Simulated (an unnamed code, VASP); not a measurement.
# Two plane-wave programs on Y

```
Y
1.0
     3.58134    0.00000    0.00000
    -1.79067    3.10154    0.00000
     0.00000    0.00000    8.27994
Y
3
Direct
  0.33333 0.66667 0.81010
  0.00000 0.00000 0.50000
  0.66667 0.33333 0.18990
```

Alike in both runs: task single point; functional PBE; k mesh 6 × 6 × 2; occupations gaussian, width 0.1 eV; no spin polarisation.

```csv
,VASP,unnamed code
version,VASP 6.6.1,unnamed code
potentials or method,"VASP PAW PBE potentials, release 64 (Y_sv)","scalar-relativistic, plane waves, PAW"
plane-wave cutoff (eV),520,420
valence electrons in the cell,33,33
```

The unnamed code gave:

| Quantity | Value |
| --- | --- |
| gap on the k mesh at the Fermi level (eV) | none |
| pressure (GPa) | 3.2 |
| traceless stress, the component that is largest in VASP (GPa) | 3.51 |
| rms of the force components (eV/Å) | 0.511 |

Question: Estimate VASP's values.

Answer: gap on the k mesh at the Fermi level (eV): none; pressure (GPa): 3.0; traceless stress, the component that is largest in VASP (GPa): 3.51; rms of the force components (eV/Å): 0.509.

Atom by atom the forces differ by 0.002 eV/Å (rms over components). A gap of «none» marks a metal or a gap that the smearing closes. With one functional, cell and mesh, what is left measures potentials, basis and numerics.

The k mesh is coarse, so the values compare programs but aren't converged.

Run times:

- unnamed code: 1.4 s of wall time on 1 thread of an Intel Xeon at 2.7 GHz, started by `dft run input.yaml --threads 1 --pin off --max-ram 2560MiB --backend cpu --events-out ev --progress --plain --runs-dir out`.

Each run was timed once on a host shared with other jobs, which can slow it. A run may also have computed things that aren't shown. The unnamed code was a development build. These times show the scale of the cost.
